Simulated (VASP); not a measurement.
# AcAs (P-6m2) in VASP: a series of runs

AcAs is run at these levels: PBEsol; tasks: single point, relaxation of shape and atoms at fixed volume.

Everything below comes from runs of VASP 6.6.1. Logs are shortened: lines on timing, memory, paths and dates and some standing lists are left out, and cuts for length are marked.

## Step 1: The cell of the first run

It takes space group P-6m2 (No. 187, hexagonal). The conventional cell has a = 4.325 Å, b = 4.325 Å, c = 3.962 Å, α = 90.00°, β = 90.00°, γ = 120.00°. Ac (site symmetry -6m2) has 6 As at 3.19 Å and 8 Ac at 3.96 to 4.32 Å within 4.4 Å. Within 4.4 Å of As (site symmetry -6m2) lie 6 Ac at 3.19 Å and 8 As at 3.96 to 4.32 Å.

## Step 2: Single point, PBEsol

File INCAR:

```
PREC = Accurate
ENCUT = 520
EDIFF = 1E-7
ISMEAR = 0
SIGMA = 0.05
LREAL = False
LASPH = True
NELM = 100
ALGO = Normal
ISIF = 2
LWAVE = False
LCHARG = False
GGA = PS
NBANDS = 15
```

File KPOINTS:

```
regular mesh
0
Gamma
  8 8 8
```

File POSCAR:

```
AcAs
1.0
    4.3246822980      0.0000000000      0.0000000000
   -2.1623411490      3.7452847333      0.0000000000
    0.0000000000      0.0000000000      3.9620539380
Ac As
1 1
Direct
    0.0000000000      0.0000000000      0.0000000000
    0.6666666667      0.3333333333      0.5000000000
```

Potentials or basis: VASP PAW PBE potentials, release 64 (Ac, As).

Run with:

```
> cat potpaw_PBE.64/Ac/POTCAR potpaw_PBE.64/As/POTCAR > POTCAR
> mpirun -np 1 vasp_std > vasp.out
```

OUTCAR:

```text
PREC = Accurate
   ENCUT = 520
   EDIFF = 1E-7
   ISMEAR = 0
   LREAL = False
   LASPH = True
   NELM = 100
   ISIF = 2
   GGA = PS

 ion  position               nearest neighbor table
   1  0.000  0.000  0.000-   2 3.19   2 3.19   2 3.19   2 3.19   2 3.19   2 3.19
   2  0.667  0.333  0.500-   1 3.19   1 3.19   1 3.19   1 3.19   1 3.19   1 3.19

  LATTYP: Found a hexagonal cell.
 ALAT       =     4.3246822980
 C/A-ratio  =     0.9161491330

  Lattice vectors:

 A1 = (   4.3246822980,   0.0000000000,   0.0000000000)
 A2 = (  -2.1623411490,   3.7452847333,   0.0000000000)
 A3 = (   0.0000000000,   0.0000000000,   3.9620539380)

Analysis of symmetry for initial positions (statically):
=====================================================================
 Subroutine PRICEL returns:
 Original cell was already a primitive cell.

 Routine SETGRP: Setting up the symmetry group for a
 hexagonal supercell.

 Subroutine GETGRP returns: Found 12 space group operations
 (whereof 12 operations were pure point group operations)
 out of a pool of 24 trial point group operations.

The static configuration has the point symmetry D_3h.

Analysis of symmetry for dynamics (positions and initial velocities):
=====================================================================
 Subroutine PRICEL returns:
 Original cell was already a primitive cell.

 Routine SETGRP: Setting up the symmetry group for a
 hexagonal supercell.

 Subroutine GETGRP returns: Found 12 space group operations
 (whereof 12 operations were pure point group operations)
 out of a pool of 24 trial point group operations.

The dynamic configuration has the point symmetry D_3h.

 Subroutine INISYM returns: Found 12 space group operations
 (whereof 12 operations are pure point group operations),
 and found     1 'primitive' translations

----------------------------------------------------------------------------------------

                                     Primitive cell

  volume of cell :      64.1740

  direct lattice vectors                    reciprocal lattice vectors
     4.324682298  0.000000000  0.000000000     0.231230858  0.133501198  0.000000000
    -2.162341149  3.745284733  0.000000000     0.000000000  0.267002397  0.000000000
     0.000000000  0.000000000  3.962053938     0.000000000  0.000000000  0.252394343

  length of vectors
     4.324682298  4.324682298  3.962053938     0.267002397  0.267002397  0.252394343

  position of ions in fractional coordinates (direct lattice)
     0.000000000  0.000000000  0.000000000
     0.666666667  0.333333333  0.500000000

  ion indices of the primitive-cell ions
   primitive index   ion index
                 1           1
                 2           2

----------------------------------------------------------------------------------------

 KPOINTS: regular mesh

Automatic generation of k-mesh.
 Grid dimensions read from file:
 generate k-points for:    8    8    8

 Generating k-lattice:

  Cartesian coordinates                     Fractional coordinates (reciprocal lattice)
     0.028903857  0.016687650  0.000000000     0.125000000 -0.000000000  0.000000000
     0.000000000  0.033375300  0.000000000     0.000000000  0.125000000  0.000000000
     0.000000000  0.000000000  0.031549293     0.000000000  0.000000000  0.125000000

  Length of vectors
     0.033375300  0.033375300  0.031549293

  Shift w.r.t. Gamma in fractional coordinates (k-lattice)
     0.000000000  0.000000000  0.000000000

 Subroutine IBZKPT returns following result:
 ===========================================

 Found     50 irreducible k-points:

 Following reciprocal coordinates:
            Coordinates               Weight
  0.000000  0.000000  0.000000      1.000000
  0.125000  0.000000  0.000000      6.000000
  0.250000  0.000000  0.000000      6.000000
  0.375000 -0.000000  0.000000      6.000000
  0.500000  0.000000  0.000000      3.000000
  0.125000  0.125000  0.000000      6.000000
[... 16 lines left out ...]
  0.250000  0.000000  0.250000     12.000000
  0.375000 -0.000000  0.250000     12.000000
 [... further k-points ...]
   k-points           NKPTS =     50   k-points in BZ     NKDIM =     50   number of bands    NBANDS=     15
   number of dos      NEDOS =    301   number of ions     NIONS =      2
   total plane-waves  NPLWV =  30720
   dimension x,y,z NGX =    32 NGY =   32 NGZ =   30
   dimension x,y,z NGXF=    64 NGYF=   64 NGZF=   60
   ions per type =               1   1
   NGX,Y,Z   is equivalent  to a cutoff of  12.30, 12.30, 12.59 a.u.
   NGXF,Y,Z  is equivalent  to a cutoff of  24.60, 24.60, 25.18 a.u.
 SYSTEM =  unknown system
   PREC   = accura    normal or accurate (medium, high low for compatibility)
   ISTART =      0    job   : 0-new  1-cont  2-samecut
   ICHARG =      2    charge: 1-file 2-atom 10-const
   ISPIN  =      1    spin polarized calculation?
   LNONCOLLINEAR =      F non collinear calculations
   LSORBIT =      F    spin-orbit coupling
   LASPH  =      T    aspherical Exc in radial PAW
   ENCUT  =  520.0 eV  38.22 Ry    6.18 a.u.   8.04  8.04  7.37*2*pi/ulx,y,z
   NELM   =    100;   NELMIN=  2; NELMDL= -5     # of ELM steps
   EDIFF  = 0.1E-06   stopping-criterion for ELM
   LREAL  =      F    real-space projection
   EDIFFG = 0.1E-05   stopping-criterion for IOM
   NSW    =      0    number of steps for IOM
   IBRION =     -1    ionic relax: 0-MD 1-quasi-New 2-CG
   NFREE  =      0    steps in history (QN), initial steepest desc. (CG)
   ISIF   =      2    stress and relaxation
   ISYM   =      2    0-nonsym 1-usesym 2-fastsym
   POTIM  = 0.5000    time-step for ionic-motion
   TEBEG  =    0.0;   TEEND  =   0.0 temperature during run
   PSTRESS=    0.0 pullay stress
   NELECT =      16.0000    total number of electrons
   NUPDOWN=      -1.0000    fix difference up-down
   EMIN   =  10.00;   EMAX   =-10.00  energy-range for DOS
[... 5 lines left out ...]
     AMIX     =   0.40;   BMIX     =  1.00
     AMIX_MAG =   1.60;   BMIX_MAG =  1.00
  volume/ion in A,a.u.               =      32.09       216.53
  Fermi-wavevector in a.u.,A,eV,Ry     =   1.030374  1.947125 14.444913  1.061671
  Thomas-Fermi vector in A             =   2.164469
   LORBIT       =      0    0 simple, 1 ext, 2 COOP (PROOUT), +10 PAW based schemes
   GGA     = PS    functional components
   LHFCALC =     F    Hartree Fock is set to
   AEXX    =    0.0000 exact exchange contribution
   IVDW    =     0    specifies the selected vdW correction
   LEPSILON=     F    determine dielectric tensor
   LRPA    =     F    only Hartree local field effects (RPA)
 non-spin polarized calculation
 Gauss-broadening in eV      SIGMA  =   0.05
  energy-cutoff  :      520.00
  volume of cell :       64.17
 maximum number of plane-waves:      1744
   NGX = 17   NGY = 17   NGZ = 15

 number of electron      15.9999998 magnetization

 Free energy of the ion-electron system (eV)
  ---------------------------------------------------
  ext. energy  EPLUGINS =         0.00000000
  ---------------------------------------------------
  free energy    TOTEN  =       -12.01532990 eV

  energy without entropy =      -12.01509454  energy(sigma->0) =      -12.01521222

 E-fermi :   5.2927     XC(G=0):  -9.6933

 val. band max:        5.2443188286   @ k =   0.1250   0.0000   0.0000
 cond. band min:       5.3261608337   @ k =   0.5000   0.0000   0.0000
 fundamental gap:      0.0818420051
 Fermi energy:         5.2926511730

 k-point     1 :       0.0000    0.0000    0.0000
  band No.  band energies     occupation
      1     -29.6263      2.00000
      2      -9.2414      2.00000
      3      -9.2414      2.00000
      4      -9.0805      2.00000
      5      -4.8733      2.00000
      6       4.2027      2.00000
      7       4.2027      2.00000
      8       5.0583      2.00000
      9       5.6843      0.00000
     10       6.6449      0.00000
     11       9.1772      0.00000
     12       9.1772      0.00000
     13      10.0678      0.00000
     14      10.0678      0.00000
     15      10.4314      0.00000

 k-point     2 :       0.1250    0.0000    0.0000
  band No.  band energies     occupation
      1     -29.6228      2.00000
      2      -9.3745      2.00000
      3      -9.2637      2.00000
      4      -9.0664      2.00000
      5      -4.6858      2.00000
      6       3.6338      2.00000
      7       4.3305      2.00000
      8       5.2443      1.82839
      9       5.4589      0.00000
     10       7.4927      0.00000
     11       8.5393      0.00000
     12       9.1146      0.00000
     13       9.9363      0.00000
     14      10.1802      0.00000
     15      10.7906      0.00000

 k-point     3 :       0.2500    0.0000    0.0000
  band No.  band energies     occupation
      1     -29.6141      2.00000
      2      -9.6615      2.00000
      3      -9.3167      2.00000
      4      -9.0320      2.00000
      5      -4.2621      2.00000
      6       2.8438      2.00000
      7       4.6324      2.00000
      8       5.0019      2.00000
      9       5.5898      0.00000
     10       7.7799      0.00000
     11       9.1060      0.00000
     12       9.1228      0.00000
     13       9.7064      0.00000
     14      10.0354      0.00000
     15      10.9663      0.00000
[... 343 lines left out ...]
 k-point    23 :       0.2500    0.0000    0.2500
  band No.  band energies     occupation
      1     -29.5962      2.00000
      2      -9.6315      2.00000
      3      -9.4727      2.00000
      4      -9.2611      2.00000
      5      -3.9097      2.00000
      6       2.8219      2.00000
      7       3.9553      2.00000
      8       4.3456      2.00000
      9       6.3948      0.00000
     10       8.0338      0.00000
     11       8.0583      0.00000
     12       9.5752      0.00000
     13       9.9619      0.00000
     14      10.4688      0.00000
     15      10.6746      0.00000

 k-point    24 :       0.3750   -0.0000    0.2500
  band No.  band energies     occupation
      1     -29.5877      2.00000
      2      -9.7882      2.00000
      3      -9.4566      2.00000
      4      -9.3090      2.00000
      5      -3.8493      2.00000
      6       2.5183      2.00000
      7       4.0819      2.00000
      8       4.2618      2.00000
      9       6.4917      0.00000
     10       8.0456      0.00000
     11       8.8711      0.00000
     12       9.7376      0.00000
     13      10.5757      0.00000
     14      10.8388      0.00000
     15      11.0544      0.00000

 [... further k-points ...]

------------------------ aborting loop because EDIFF is reached ----------------------------------------

  FORCE on cell =-STRESS in cart. coord.  units (eV):
  Direction    XX          YY          ZZ          XY          YZ          ZX
  --------------------------------------------------------------------------------------
  -------------------------------------------------------------------------------------
  Total        0.0260587      0.0260587      0.0572790     -0.0000000      0.0000000      0.0000000
  in kB        0.6505842      0.6505842      1.4300336     -0.0000000      0.0000000      0.0000000
  external PRESSURE =       0.9104007 kB  Pullay stress =       0.0000000 kB

 VOLUME and BASIS-vectors are now :
 -----------------------------------------------------------------------------
  energy-cutoff  :      520.00
  volume of cell :       64.17
      direct lattice vectors                 reciprocal lattice vectors
     4.324682298  0.000000000  0.000000000     0.231230858  0.133501198  0.000000000
    -2.162341149  3.745284733  0.000000000     0.000000000  0.267002397  0.000000000
     0.000000000  0.000000000  3.962053938     0.000000000  0.000000000  0.252394343

 POSITION                                       TOTAL-FORCE (eV/Angst)
 -----------------------------------------------------------------------------------
      0.00000      0.00000      0.00000         0.000000      0.000000      0.000000
      2.16234      1.24843      1.98103        -0.000000      0.000000      0.000000
 -----------------------------------------------------------------------------------
    total drift:                                0.000000     -0.000000      0.000000

  FREE ENERGIE OF THE ION-ELECTRON SYSTEM (eV)
  ---------------------------------------------------
  free  energy   TOTEN  =       -12.0153299011 eV

  energy  without entropy=      -12.0150945397  energy(sigma->0) =      -12.01521222
```

Run time: 17 s. Hardware: 1 thread of Intel Xeon 6975P-C (Granite Rapids), shared host; peak memory 0.23 GiB.

Results:

* Free energy: -12.0153 eV
* Pressure: 0.1 GPa
* Band gap on the k mesh: 0.08 eV (least direct gap 0.21 eV)

Levels at points of the mesh, in eV from the valence-band top:
| k point | band 6 | band 7 | band 8 | band 9 | band 10 | band 11 |
| --- | --- | --- | --- | --- | --- | --- |
| (0.00, 0.00, 0.00) | -1.04 | -1.04 | -0.19 | 0.44 | 1.40 | 3.93 |
| (0.50, 0.00, 0.00) | -3.07 | -0.76 | -0.22 | 0.08 | 3.83 | 4.22 |
| (0.00, 0.00, 0.50) | -3.82 | -0.71 | -0.71 | 2.01 | 2.01 | 3.08 |
| (0.50, 0.00, 0.50) | -2.41 | -1.66 | -1.65 | 1.86 | 3.82 | 4.75 |

Caveat: the PAW data sets were made with another functional, which shifts forces and pressure a little; spin-orbit coupling is left out, which moves the levels of the heavy elements.

## Step 3: Single point, PBEsol

This run uses another cell than the first one, of 35.16 Å³/atom.

File INCAR:

```
SYSTEM = AcAs
  PREC = Accurate
  ENCUT = 520
  EDIFF = 1E-7
  ISMEAR = 0
  SIGMA = 0.05
  LREAL = .False.
  LASPH = .True.
  NELM = 100
  ALGO = Normal
  ISIF = 2
  LWAVE = .False.
  LCHARG = .False.
  GGA = PS
  NBANDS = 15
```

File KPOINTS:

```
regular mesh
0
Gamma
  6 6 4
  0 0 0
```

File POSCAR:

```
AcAs
1.0
    4.3656898090      0.0000000000      0.0000000000
   -2.1828449045      3.7807982797      0.0000000000
    0.0000000000      0.0000000000      4.2606969594
Ac As
1 1
Direct
    0.0000000000      0.0000000000      0.0000000000
    0.6666666667      0.3333333333      0.5000000000
```

Potentials or basis: VASP PAW PBE potentials, release 64 (Ac, As).

Run with:

```
> cat potpaw_PBE.64/Ac/POTCAR potpaw_PBE.64/As/POTCAR > POTCAR
> mpirun -np 1 vasp_std > vasp.out
```

Wall time 9.5 s (1 thread of Intel Xeon 6975P-C (Granite Rapids), shared host); peak memory 0.19 GiB.

Results (log left out):

* Free energy: -11.8239 eV
* Pressure: -4.9 GPa
* Band gap on the k mesh: 0.16 eV (least direct gap 0.28 eV)

Stress tensor (GPa, compression positive):
```
-2.46  0.00  0.00
 0.00 -2.46  0.00
 0.00  0.00 -9.84
```

Levels at points of the mesh, in eV from the valence-band top:
```tsv
k point	band 5	band 6	band 7	band 8	band 9	band 10	band 11	band 12
(0.00, 0.00, 0.00)	-9.72	-0.57	-0.57	-0.19	0.16	1.52	3.83	3.83
(0.50, 0.00, 0.00)	-8.79	-2.76	-0.94	0.00	0.28	3.74	3.81	4.02
(0.00, 0.00, 0.50)	-8.53	-3.55	-0.24	-0.24	1.98	1.98	2.88	3.38
(0.50, 0.00, 0.50)	-9.01	-2.15	-1.52	-1.15	1.61	3.57	4.62	5.34
```

Caveat: the stress differs along the axes, from -10 to -2 GPa; the PAW data sets were made with another functional, which shifts forces and pressure a little; spin-orbit coupling is left out, which moves the levels of the heavy elements. A k mesh can miss the band edges.

## Step 4: Single point, PBEsol (32.73 Å³/atom)

This run uses another cell than the first one, of 32.73 Å³/atom.

File INCAR:

```
SYSTEM = AcAs
PREC = Accurate
ENCUT = 520
EDIFF = 1E-6
ISMEAR = 0
SIGMA = 0.05
LREAL = .False.
LASPH = .True.
NELM = 100
ALGO = Fast
ISIF = 2
LWAVE = .False.
LCHARG = .False.
GGA = PS
NBANDS = 15
```

File KPOINTS:

```
regular mesh
0
Gamma
  8 8 8
  0 0 0
```

File POSCAR:

```
AcAs
1.0
    4.3563920159      0.0000000000      0.0000000000
   -2.1781960080      3.7727461547      0.0000000000
    0.0000000000      0.0000000000      3.9826768136
Ac As
1 1
Direct
    0.0000000000      0.0000000000      0.0000000000
    0.6666666667      0.3333333333      0.5000000000
```

Run with:

```
> cat potpaw_PBE.64/Ac/POTCAR potpaw_PBE.64/As/POTCAR > POTCAR
> mpirun -np 1 vasp_std > vasp.out
```

Wall time 28 s (1 thread of Intel Xeon 6975P-C (Granite Rapids), shared host); peak memory 0.22 GiB.

It converged, with:

* Free energy: -12.0115 eV
* Pressure: -1.0 GPa
* Band gap on the k mesh: 0.08 eV (least direct gap 0.18 eV)

Levels at points of the mesh, in eV from the valence-band top:
```tsv
k point	band 4	band 5	band 6	band 7	band 8	band 9	band 10	band 11	band 12	band 13
(0.00, 0.00, 0.00)	-14.41	-10.09	-1.05	-1.05	-0.18	0.40	1.31	3.87	3.87	4.73
(0.50, 0.00, 0.00)	-14.32	-8.99	-3.07	-0.76	-0.27	0.08	3.77	4.14	4.36	4.58
(0.00, 0.00, 0.50)	-14.48	-8.55	-3.79	-0.73	-0.73	1.97	1.97	3.04	3.04	3.04
(0.50, 0.00, 0.50)	-14.60	-9.29	-2.41	-1.67	-1.65	1.78	3.73	4.68	5.26	5.44
```

Caveat: the PAW data sets were made with another functional, which shifts forces and pressure a little; spin-orbit coupling is left out, which moves the levels of the heavy elements.

## Step 5: Relaxation of shape and atoms at fixed volume, PBEsol (32.73 Å³/atom)

This run uses another cell than the first one, of 32.73 Å³/atom.

File INCAR:

```
PREC = Accurate
ENCUT = 600
EDIFF = 1E-7
ISMEAR = 0
SIGMA = 0.05
LREAL = F
LASPH = T
NELM = 100
ALGO = Fast
ISIF = 4
LWAVE = F
LCHARG = F
GGA = PS
IBRION = 2
NSW = 60
EDIFFG = -0.01
```

File KPOINTS:

```
regular mesh
0
Gamma
  8 8 8
```

File POSCAR:

```
AcAs
1.0
    4.3533234128      0.0000000000      0.0000000000
   -2.1766617064      3.7700886663      0.0000000000
    0.0000000000      0.0000000000      3.9882934705
Ac As
1 1
Direct
    0.0000000000      0.0000000000      0.0000000000
    0.6666666667      0.3333333333      0.5000000000
```

Run with:

```
> cat potpaw_PBE.64/Ac/POTCAR potpaw_PBE.64/As/POTCAR > POTCAR
> mpirun -np 1 vasp_std > vasp.out
```

Run time: 45 s. Hardware: 1 thread of Intel Xeon 6975P-C (Granite Rapids), shared host; peak memory 0.26 GiB.

The run converged. Its results:

| Item | Value |
| --- | --- |
| Free energy | -12.0114 eV |
| Energy gained by relaxing | 0.0 meV/atom |
| Ionic steps | 2 |
| Pressure after relaxing | -1.0 GPa |
| Band gap on the k mesh | 0.08 eV (least direct gap 0.18 eV) |

Final structure:
```xyz
2
Lattice="4.3563 0.0000 0.0000 -2.1781 3.7727 0.0000 0.0000 0.0000 3.9828" Properties=species:S:1:pos:R:3 pbc="T T T"
Ac   -2.1781    3.7727    0.0000
As    2.1781    1.2576    1.9914
```

Levels at points of the mesh, in eV from the valence-band top:
```tsv
k point	band 4	band 5	band 6	band 7	band 8	band 9	band 10	band 11	band 12
(0.00, 0.00, 0.00)	-14.41	-10.09	-1.05	-1.05	-0.18	0.40	1.32	3.87	3.87
(0.50, 0.00, 0.00)	-14.32	-8.99	-3.07	-0.76	-0.27	0.08	3.77	4.14	4.36
(0.00, 0.00, 0.50)	-14.48	-8.55	-3.79	-0.73	-0.73	1.97	1.97	3.04	3.04
(0.50, 0.00, 0.50)	-14.60	-9.29	-2.41	-1.67	-1.65	1.78	3.73	4.68	5.27
```

Caveat: the PAW data sets were made with another functional, which shifts forces and pressure a little; spin-orbit coupling is left out, which moves the levels of the heavy elements. A k mesh can miss the band edges.

## Step 6: The runs side by side

```tsv
task	cell	k mesh	cutoff (eV)	gap on the mesh (eV)	pressure (GPa)
single point	a = 4.325, b = 4.325, c = 3.962 Å, angles 90.0, 90.0, 120.0°, 2 atoms	8 × 8 × 8	520	0.08	0.1
single point	a = 4.366, b = 4.366, c = 4.261 Å, angles 90.0, 90.0, 120.0°, 2 atoms	6 × 6 × 4	520	0.16	-4.9
single point	a = 4.356, b = 4.356, c = 3.983 Å, angles 90.0, 90.0, 120.0°, 2 atoms	8 × 8 × 8	520	0.08	-1.0
relaxation of shape and atoms at fixed volume	relaxed from a = 4.353, b = 4.353, c = 3.988 Å, angles 90.0, 90.0, 120.0°, 2 atoms	8 × 8 × 8	600	0.08	-1.0
```

Alike in all rows: level PBEsol; potentials or basis VASP PAW PBE potentials, release 64 (Ac, As); no spin polarisation; smearing gaussian 0.05 eV.

Caveats: the PAW data sets were made with another functional, which shifts forces and pressure a little; spin-orbit coupling is left out, which moves the levels of the heavy elements; the stress differs along the axes, from -10 to -2 GPa (at least some runs).

Total energies depend on the potentials used, so only differences within one code and one set of settings carry meaning.
